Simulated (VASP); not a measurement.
# MgO2 (R-3m) in VASP: notebook, part 2 of 2

VASP 6.6.1. Earlier steps stand in the parts before.

## (4) Single point, PBEsol (strain +0.040 along x and y, +0.040 along z)

Input file INCAR:

```
ALGO = Normal ; EDIFF = 1E-6
ENCUT = 840 ; GGA = PS
GGA_COMPAT = F ; ISIF = 2
ISMEAR = 0 ; LASPH = T
LCHARG = F ; LREAL = F
LWAVE = F ; NBANDS = 18
NELM = 120 ; PREC = Accurate
SIGMA = 0.05
```

Input file KPOINTS:

```
k-points
0
Gamma
  12 12 12
```

Input file POSCAR:

```
MgO2
1.0
    1.6689514567      0.9635695728      3.6337380299
   -1.6689514567      0.9635695728      3.6337380299
    0.0000000000     -1.9271391455      3.6337380299
Mg O
1 2
Direct
    0.0000000000      0.0000000000      0.0000000000
    0.4287860000      0.4287860000      0.4287860000
    0.5712140000      0.5712140000      0.5712140000
```

Potentials or basis: VASP PAW PBE potentials, release 64 (Mg_sv, O).

Command:

```bash
cat potpaw_PBE.64/Mg_sv/POTCAR potpaw_PBE.64/O/POTCAR > POTCAR
mpirun -np 1 vasp_std > vasp.out
```

OUTCAR:

```text
EDIFF = 1E-6
   ENCUT = 840
   GGA = PS
   ISIF = 2
   ISMEAR = 0
   LASPH = T
   LREAL = F
   NELM = 120
   PREC = Accurate

 ion  position               nearest neighbor table
   1  0.000  0.000  0.000-
   2  0.429  0.429  0.429-   3 1.55
   3  0.571  0.571  0.571-   2 1.55

  LATTYP: Found a trigonal (rhomboedric) cell.
 ALAT       =     4.1131395985
 COS(alpha) =     0.6707160928

  Lattice vectors:

 A1 = (   1.6689514567,   0.9635695728,   3.6337380299)
 A2 = (  -1.6689514567,   0.9635695728,   3.6337380299)
 A3 = (   0.0000000000,  -1.9271391455,   3.6337380299)

Analysis of symmetry for initial positions (statically):
=====================================================================
 Subroutine PRICEL returns:
 Original cell was already a primitive cell.

 Routine SETGRP: Setting up the symmetry group for a
 trigonal (rhombohedral) supercell.

 Subroutine GETGRP returns: Found 12 space group operations
 (whereof 12 operations were pure point group operations)
 out of a pool of 12 trial point group operations.
[... 161 lines left out ...]
  free energy    TOTEN  =       -16.93264690 eV

  energy without entropy =      -16.93264690  energy(sigma->0) =      -16.93264690

 E-fermi :   1.8430     XC(G=0): -10.0464

 val. band max:        1.4793436331   @ k =   0.5000   0.5000   0.5000
 cond. band min:       3.0458009269   @ k =   0.5000   0.5000   0.5000
 fundamental gap:      1.5664572938
 Fermi energy:         1.8429829991

 k-point     1 :       0.0000    0.0000    0.0000
  band No.  band energies     occupation
      1     -71.9311      2.00000
      2     -38.8937      2.00000
      3     -38.8701      2.00000
      4     -38.8701      2.00000
      5     -18.7518      2.00000
      6     -12.9833      2.00000
[... 481 lines left out ...]
      5     -18.3080      2.00000
      6     -13.2501      2.00000
[... 10 lines left out ...]
     17      15.0748      0.00000
     18      17.4872      0.00000

 [... further k-points ...]

------------------------ aborting loop because EDIFF is reached ----------------------------------------

  FORCE on cell =-STRESS in cart. coord.  units (eV):
  Direction    XX          YY          ZZ          XY          YZ          ZX
  --------------------------------------------------------------------------------------
  -------------------------------------------------------------------------------------
  Total       -2.7188174     -2.7188174     -4.7811288      0.0000000     -0.0000000      0.0000000
  in kB     -124.2392961   -124.2392961   -218.4788365      0.0000000     -0.0000000      0.0000000
  external PRESSURE =    -155.6524762 kB  Pullay stress =       0.0000000 kB

 VOLUME and BASIS-vectors are now :
 -----------------------------------------------------------------------------
  energy-cutoff  :      840.00
  volume of cell :       35.06
      direct lattice vectors                 reciprocal lattice vectors
     1.668951457  0.963569573  3.633738030     0.299589301  0.172967963  0.091732902
    -1.668951457  0.963569573  3.633738030    -0.299589301  0.172967963  0.091732902
     0.000000000 -1.927139145  3.633738030     0.000000000 -0.345935927  0.091732902

 POSITION                                       TOTAL-FORCE (eV/Angst)
 -----------------------------------------------------------------------------------
      0.00000      0.00000      0.00000         0.000000     -0.000000      0.000000
      0.00000      0.00000      4.67429         0.000000      0.000000      0.669770
      0.00000      0.00000      6.22693         0.000000     -0.000000     -0.669770
 -----------------------------------------------------------------------------------
    total drift:                                0.000000     -0.000000      0.000000

  FREE ENERGIE OF THE ION-ELECTRON SYSTEM (eV)
  ---------------------------------------------------
  free  energy   TOTEN  =       -16.9326469047 eV

  energy  without entropy=      -16.9326469047  energy(sigma->0) =      -16.93264690
```

stdout:

```text
POSCAR found type information on POSCAR MgO
 POSCAR found :  2 types and       3 ions
 scaLAPACK will be used
 -----------------------------------------------------------------------------
|                                                                             |
|                                                                             |
|     You enforced a specific xc type in the INCAR file but a different       |
|     I HOPE YOU KNOW WHAT YOU ARE DOING!                                     |
|                                                                             |
 -----------------------------------------------------------------------------

 LDA part: xc-table for (Slater+PW92), standard interpolation
 POSCAR, INCAR and KPOINTS ok, starting setup
 FFT: planning ... GRIDC
 FFT: planning ... GRID_SOFT
 FFT: planning ... GRID
 WAVECAR not read
 entering main loop
```

It took 11 min on 1 thread of AMD EPYC 7R43 (Zen 3), shared host; peak memory 0.34 GiB.

Results:

- Free energy: -16.9326 eV
- Pressure: -15.6 GPa
- Largest force: 0.670 eV/Å
- Band gap on the k mesh: 1.57 eV

Forces in eV/Å, atoms in the order of the input:
```
Mg   0.000  0.000  0.000
O    0.000  0.000  0.670
O    0.000  0.000 -0.670
```

Levels at points of the mesh, in eV from the valence-band top:
```tsv
k point	band 9	band 10	band 11	band 12	band 13	band 14
(0.00, 0.00, 0.00)	-2.88	-0.66	-0.66	4.04	4.17	11.08
(0.50, 0.00, 0.00)	-3.15	-1.10	-0.98	3.54	8.09	9.15
(0.50, 0.50, 0.00)	-3.78	-1.95	-0.08	2.86	7.51	10.23
(0.50, 0.50, 0.50)	-3.32	0.00	0.00	1.57	4.85	8.22
```

Caveat: the cell differs from its parent crystal (strain +0.040 along x and y, +0.040 along z); the stress differs along the axes, from -22 to -12 GPa; the PAW data sets were made with another functional, which shifts forces and pressure a little.

## (5) The runs side by side

| cell | gap on the mesh (eV) | pressure (GPa) | largest force (eV/Å) |
| --- | --- | --- | --- |
| a = 3.674 Å, angles 49.6°, 3 atoms | 3.54 | 28.3 | 2.45 |
| a = 4.079 Å, angles 46.3°, 3 atoms | 1.45 | -10.5 | 1.01 |
| a = 4.113 Å, angles 47.9°, 3 atoms | 1.57 | -15.6 | 0.67 |

Alike in all rows: task single point; level PBEsol; potentials or basis VASP PAW PBE potentials, release 64 (Mg_sv, O); no spin polarisation; k mesh 12 × 12 × 12; cutoff (eV) 840; smearing gaussian 0.05 eV.

Caveats: the PAW data sets were made with another functional, which shifts forces and pressure a little; the stress differs along the axes, from 15 to 56 GPa (at least some runs); the stress differs along the axes, from -23 to -4 GPa (at least some runs); the stress differs along the axes, from -22 to -12 GPa (at least some runs).

Total energies depend on the potentials used, so only differences within one code and one set of settings carry meaning.
